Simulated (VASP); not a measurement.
# BaTiO3 (P4mm) in VASP: vibrations by perturbation theory with PBEsol

Aim: the vibrations by perturbation theory of BaTiO3 with PBEsol.

Program: VASP 6.6.1. These are calculated values, not measurements. Logs are shortened: lines on timing, memory, paths and dates and some standing lists are left out, and cuts for length are marked.

## (1) The cell of the first run

It takes space group P4mm (No. 99, tetragonal). Conventional cell: a = 4.000 Å, b = 4.000 Å, c = 4.018 Å, α = 90.00°, β = 90.00°, γ = 90.00°. Ba (site symmetry 4mm) has 12 O at 2.79 to 2.88 Å and 8 Ti at 3.45 to 3.49 Å within 3.7 Å. Within 2.5 Å of Ti (site symmetry 4mm) lie 6 O at 1.89 to 2.13 Å. Within 2.5 Å of O (site symmetry 4mm) lie 2 Ti at 1.89 to 2.13 Å. O (site symmetry 2mm) has 2 Ti at 2.00 Å and 4 Ba at 2.79 to 2.88 Å and 8 O at 2.83 to 2.84 Å within 2.9 Å.

## (2) Vibrations by perturbation theory, PBEsol

Input file INCAR:

```
PREC = Accurate
ENCUT = 520
EDIFF = 1E-8
ISMEAR = 0
SIGMA = 0.01
LREAL = F
LASPH = T
NELM = 80
ALGO = Normal
ISIF = 2
LWAVE = F
LCHARG = F
GGA = PS
NBANDS = 28
IBRION = 8
NSW = 1
```

Input file KPOINTS:

```
regular mesh
0
Gamma
  4 4 4
```

Input file POSCAR:

```
BaTiO3
1.0
    3.9998000000      0.0000000000      0.0000000000
    0.0000000000      3.9998000000      0.0000000000
    0.0000000000      0.0000000000      4.0180000000
Ba Ti O
1 1 3
Direct
    0.0000000000      0.0000000000      0.0000000000
    0.5000000000      0.5000000000      0.4900000000
    0.5000000000      0.5000000000      0.0190000000
    0.5000000000      0.0000000000      0.5170000000
    0.0000000000      0.5000000000      0.5170000000
```

Potentials or basis: VASP PAW PBE potentials, release 64 (Ba_sv, Ti_sv, O).

Launch:

```bash
cat potpaw_PBE.64/Ba_sv/POTCAR potpaw_PBE.64/Ti_sv/POTCAR potpaw_PBE.64/O/POTCAR > POTCAR
mpirun -np 1 vasp_std > vasp.out
```

OUTCAR:

```text
PREC = Accurate
   ENCUT = 520
   EDIFF = 1E-8
   ISMEAR = 0
   LREAL = F
   LASPH = T
   NELM = 80
   ISIF = 2
   GGA = PS
   IBRION = 8
   NSW = 1

 ion  position               nearest neighbor table
   1  0.000  0.000  0.000-   4 2.79   5 2.79   5 2.79   4 2.79   3 2.83   3 2.83   3 2.83   3 2.83
                             4 2.88   5 2.88   5 2.88   4 2.88   2 3.45   2 3.45   2 3.45   2 3.45
   2  0.500  0.500  0.490-   3 1.89   4 2.00   5 2.00   4 2.00   5 2.00   3 2.13   1 3.45   1 3.45
                             1 3.45   1 3.45   1 3.49   1 3.49   1 3.49   1 3.49
   3  0.500  0.500  0.019-   2 1.89   2 2.13   1 2.83   1 2.83   1 2.83   1 2.83
   4  0.500  0.000  0.517-   2 2.00   2 2.00   1 2.79   1 2.79   1 2.88   1 2.88
   5  0.000  0.500  0.517-   2 2.00   2 2.00   1 2.79   1 2.79   1 2.88   1 2.88

  LATTYP: Found a simple tetragonal cell.
 ALAT       =     3.9998000000
 C/A-ratio  =     1.0045502275

  Lattice vectors:

 A1 = (   3.9998000000,   0.0000000000,   0.0000000000)
 A2 = (   0.0000000000,   3.9998000000,   0.0000000000)
 A3 = (   0.0000000000,   0.0000000000,   4.0180000000)

Analysis of symmetry for initial positions (statically):
=====================================================================
 Subroutine PRICEL returns:
 Original cell was already a primitive cell.

 Routine SETGRP: Setting up the symmetry group for a
 simple tetragonal supercell.

 Subroutine GETGRP returns: Found  8 space group operations
 (whereof  8 operations were pure point group operations)
 out of a pool of 16 trial point group operations.

The static configuration has the point symmetry C_4v.

Analysis of symmetry for dynamics (positions and initial velocities):
=====================================================================
 Subroutine PRICEL returns:
 Original cell was already a primitive cell.

 Routine SETGRP: Setting up the symmetry group for a
 simple tetragonal supercell.

 Subroutine GETGRP returns: Found  8 space group operations
 (whereof  8 operations were pure point group operations)
 out of a pool of 16 trial point group operations.

The dynamic configuration has the point symmetry C_4v.

 Subroutine INISYM returns: Found  8 space group operations
 (whereof  8 operations are pure point group operations),
 and found     1 'primitive' translations

----------------------------------------------------------------------------------------

                                     Primitive cell

  volume of cell :      64.2816

  direct lattice vectors                    reciprocal lattice vectors
     3.999800000  0.000000000  0.000000000     0.250012501  0.000000000  0.000000000
     0.000000000  3.999800000  0.000000000     0.000000000  0.250012501  0.000000000
     0.000000000  0.000000000  4.018000000     0.000000000  0.000000000  0.248880040

  length of vectors
     3.999800000  3.999800000  4.018000000     0.250012501  0.250012501  0.248880040

  position of ions in fractional coordinates (direct lattice)
     0.000000000  0.000000000  0.000000000
     0.500000000  0.500000000  0.490000000
     0.500000000  0.500000000  0.019000000
     0.500000000  0.000000000  0.517000000
     0.000000000  0.500000000  0.517000000

  ion indices of the primitive-cell ions
   primitive index   ion index
                 1           1
                 2           2
                 3           3
                 4           4
                 5           5

----------------------------------------------------------------------------------------

 KPOINTS: regular mesh

Automatic generation of k-mesh.
 Grid dimensions read from file:
 generate k-points for:    4    4    4

 Generating k-lattice:

[... 99 lines left out ...]
  ext. energy  EPLUGINS =         0.00000000
  ---------------------------------------------------
  free energy    TOTEN  =       -41.97758411 eV

  energy without entropy =      -41.97758411  energy(sigma->0) =      -41.97758411

 E-fermi :   3.8181     XC(G=0): -11.5000

 val. band max:        3.7056379461   @ k =   0.5000   0.5000   0.5000
 cond. band min:       5.4215154644   @ k =   0.0000   0.0000   0.0000
 fundamental gap:      1.7158775183
 Fermi energy:         3.8181222092

 k-point     1 :       0.0000    0.0000    0.0000
  band No.  band energies     occupation
      1     -52.6414      2.00000
      2     -28.9939      2.00000
      3     -28.9650      2.00000
      4     -28.9650      2.00000
      5     -21.1004      2.00000
      6     -13.1379      2.00000
[... 547 lines left out ...]
     27      11.3635      0.00000
     28      11.5363      0.00000

------------------------ aborting loop because EDIFF is reached ----------------------------------------

  FORCE on cell =-STRESS in cart. coord.  units (eV):
  Direction    XX          YY          ZZ          XY          YZ          ZX
  --------------------------------------------------------------------------------------
  -------------------------------------------------------------------------------------
  Total       -0.9373847     -0.9373847     -0.5312631      0.0000000     -0.0000000      0.0000000
  in kB      -23.3637183    -23.3637183    -13.2413946      0.0000000     -0.0000000      0.0000000
  external PRESSURE =     -19.9896104 kB  Pullay stress =       0.0000000 kB

 VOLUME and BASIS-vectors are now :
 -----------------------------------------------------------------------------
  energy-cutoff  :      520.00
  volume of cell :       64.28
      direct lattice vectors                 reciprocal lattice vectors
     3.999800000  0.000000000  0.000000000     0.250012501  0.000000000  0.000000000
     0.000000000  3.999800000  0.000000000     0.000000000  0.250012501  0.000000000
     0.000000000  0.000000000  4.018000000     0.000000000  0.000000000  0.248880040

 POSITION                                       TOTAL-FORCE (eV/Angst)
 -----------------------------------------------------------------------------------
      0.00000      0.00000      0.00000         0.000000     -0.000000      0.052144
      1.99990      1.99990      1.96882        -0.000000      0.000000     -0.228802
      1.99990      1.99990      0.07634        -0.000000     -0.000000      0.355078
      1.99990      0.00000      2.07731        -0.000000     -0.000000     -0.089210
      0.00000      1.99990      2.07731         0.000000     -0.000000     -0.089210
 -----------------------------------------------------------------------------------
    total drift:                                0.000000      0.000000      0.000194

  FREE ENERGIE OF THE ION-ELECTRON SYSTEM (eV)
  ---------------------------------------------------
  free  energy   TOTEN  =       -41.9775841130 eV

  energy  without entropy=      -41.9775841130  energy(sigma->0) =      -41.97758411

[... ionic steps 2 to 12 ...]

--------------------------------------- Ionic step       13  -------------------------------------------

------------------------ aborting loop because EDIFF is reached ----------------------------------------

--------------------------------------- Ionic step       14  -------------------------------------------

------------------------ aborting loop because EDIFF is reached ----------------------------------------

--------------------------------------- Ionic step       15  -------------------------------------------

 Free energy of the ion-electron system (eV)
  ---------------------------------------------------
  ---------------------------------------------------
  free energy    TOTEN  =        -0.36805412 eV

  energy without entropy =       -0.36805412

------------------------ aborting loop because EDIFF is reached ----------------------------------------

 INTERNAL STRAIN TENSOR  FOR ION    4  DIRECTION 3   (eV/Angst):
 -----------------------------------------------------------------------------
     1.11421  0.00000  0.00000
     0.00000 -2.11565  0.00000
     0.00000  0.00000 -0.01026

 INTERNAL STRAIN TENSOR FOR ION    5 for displacements in x,y,z  (eV/Angst):
          X           Y           Z          XY          YZ          ZX
  --------------------------------------------------------------------------------
  x     0.00000     0.00000     0.00000     0.00000     0.00000     0.10610
  y     0.00000     0.00000     0.00000     0.00000     1.06446     0.00000
  z    -2.11565     1.11421    -0.01026     0.00000     0.00000     0.00000

 SECOND DERIVATIVES (NOT SYMMETRIZED)
 ------------------------------------
               1X          1Y          1Z          2X          2Y          2Z          3X          3Y          3Z          4X          4Y          4Z          5X          5Y          5Z
  1X    -6.239546    0.000000    0.000000    3.375181    0.000000    0.000000    0.834295    0.000000    0.000000    0.788102    0.000000    0.000000    1.241968    0.000000    0.000000
  1Y     0.000000   -6.239546    0.000000    0.000000    3.375181    0.000000    0.000000    0.834295    0.000000    0.000000    1.241968    0.000000    0.000000    0.788102    0.000000
  1Z     0.000000   -0.000000   -6.136864    0.000000    0.000000    3.540208    0.000000   -0.000000    1.088603    0.000000    0.000000    0.754027    0.000000    0.000000    0.754027
  2X     3.369941    0.000000    0.000000    1.203957    0.000000    0.000000    0.567001    0.000000    0.000000    0.355921    0.000000    0.000000   -5.496821    0.000000    0.000000
  2Y     0.000000    3.369941    0.000000    0.000000    1.203957    0.000000    0.000000    0.567001    0.000000    0.000000   -5.496821    0.000000    0.000000    0.355921    0.000000
  2Z     0.000000    0.000000    3.529973    0.000000    0.000000   -5.799441   -0.000000   -0.000000   -0.479643    0.000000    0.000000    1.374555    0.000000    0.000000    1.374555
  3X     0.836395    0.000000    0.000000    0.560616    0.000000    0.000000   -5.240465    0.000000    0.000000   -0.560909    0.000000    0.000000    4.404363    0.000000    0.000000
  3Y     0.000000    0.836395    0.000000    0.000000    0.560616    0.000000    0.000000   -5.240465    0.000000    0.000000    4.404363    0.000000    0.000000   -0.560909    0.000000
  3Z     0.000000   -0.000000    1.086927    0.000000   -0.000000   -0.502341    0.000000   -0.000000   -8.629249    0.000000    0.000000    4.022332    0.000000    0.000000    4.022332
  4X     0.791846    0.000000    0.000000    0.342103    0.000000    0.000000   -0.555044    0.000000    0.000000   -5.213993    0.000000    0.000000    4.635087    0.000000    0.000000
  4Y     0.000000    1.243016    0.000000    0.000000   -5.475435    0.000000    0.000000    4.393773    0.000000    0.000000   -4.792787    0.000000    0.000000    4.631433    0.000000
  4Z     0.000000    0.000000    0.757707    0.000000    0.000000    1.376324    0.000000    0.000000    4.041211    0.000000    0.000000   -5.582001    0.000000    0.000000   -0.593242
  5X     1.243016    0.000000    0.000000   -5.475435    0.000000    0.000000    4.393773    0.000000    0.000000    4.631433    0.000000    0.000000   -4.792787    0.000000    0.000000
  5Y     0.000000    0.791846    0.000000    0.000000    0.342103    0.000000    0.000000   -0.555044    0.000000    0.000000    4.635087    0.000000    0.000000   -5.213993    0.000000
  5Z     0.000000    0.000000    0.757707    0.000000    0.000000    1.376324    0.000000    0.000000    4.041211    0.000000    0.000000   -0.593242    0.000000    0.000000   -5.582001

 Eigenvectors and eigenvalues of the dynamical matrix
 ----------------------------------------------------

   1 f  =   14.259490 THz    89.595021 2PiTHz  475.645401 cm-1    58.972487 meV
             X         Y         Z           dx          dy          dz
      0.000000  0.000000  0.000000    -0.000000    0.000000   -0.009076
      1.999900  1.999900  1.968820     0.000000   -0.000000    0.082086
      1.999900  1.999900  0.076342    -0.000000    0.000000    0.772466
      1.999900  0.000000  2.077306    -0.000000   -0.000000   -0.445239
      0.000000  1.999900  2.077306     0.000000    0.000000   -0.445239
[... 105 lines left out ...]
  15 f/i=    6.818638 THz    42.842765 2PiTHz  227.445276 cm-1    28.199608 meV
             X         Y         Z           dx          dy          dz
      0.000000  0.000000  0.000000     0.007067   -0.003764   -0.000000
      1.999900  1.999900  1.968820     0.597161   -0.318086   -0.000000
      1.999900  1.999900  0.076342    -0.243810    0.129869   -0.000000
      1.999900  0.000000  2.077306    -0.270661    0.286664   -0.000000
      0.000000  1.999900  2.077306    -0.538170    0.144171   -0.000000

--------------------------------------------------------------------------------------------------------

 ELASTIC MODULI CONTR FROM IONIC RELAXATION (kBar)
 Direction    XX          YY          ZZ          XY          YZ          ZX
 --------------------------------------------------------------------------------
 XX         -44.4003      7.7187   -166.8884      0.0000      0.0000     -0.0000
 YY           7.7187    -44.4003   -166.8884      0.0000     -0.0000      0.0000
 ZZ        -166.8884   -166.8884  -1856.9923      0.0000      0.0000      0.0000
 XY           0.0000      0.0000      0.0000      0.0000      0.0000      0.0000
 YZ           0.0000     -0.0000      0.0000      0.0000     -6.8645     -0.0000
 ZX          -0.0000      0.0000      0.0000      0.0000     -0.0000     -4.9941
 --------------------------------------------------------------------------------
```

Run time: 28 min. Hardware: 1 thread of Oxide Virtual Turin-like, shared host; peak memory 0.3 GiB.

What came out:

```yaml
Highest_phonon_frequency_at_Γ_LO-TO_splitting_left_out: 476 cm⁻¹
Most_unstable_mode: 227i cm⁻¹
```

Phonon frequencies in cm⁻¹ (negative: imaginary):
```csv
q point,frequencies
"(0.000, 0.000, 0.000)",-227 -227 0 0 0 169 173 173 204 282 282 291 455 455 476
```

Caveat: the k points lie up to 0.39 Å⁻¹ apart; the cell stands under pressure or tension, which shifts response properties; some modes are imaginary; the PAW data sets were made with another functional, which shifts forces and pressure a little; spin-orbit coupling is left out, which moves the levels of the heavy elements.
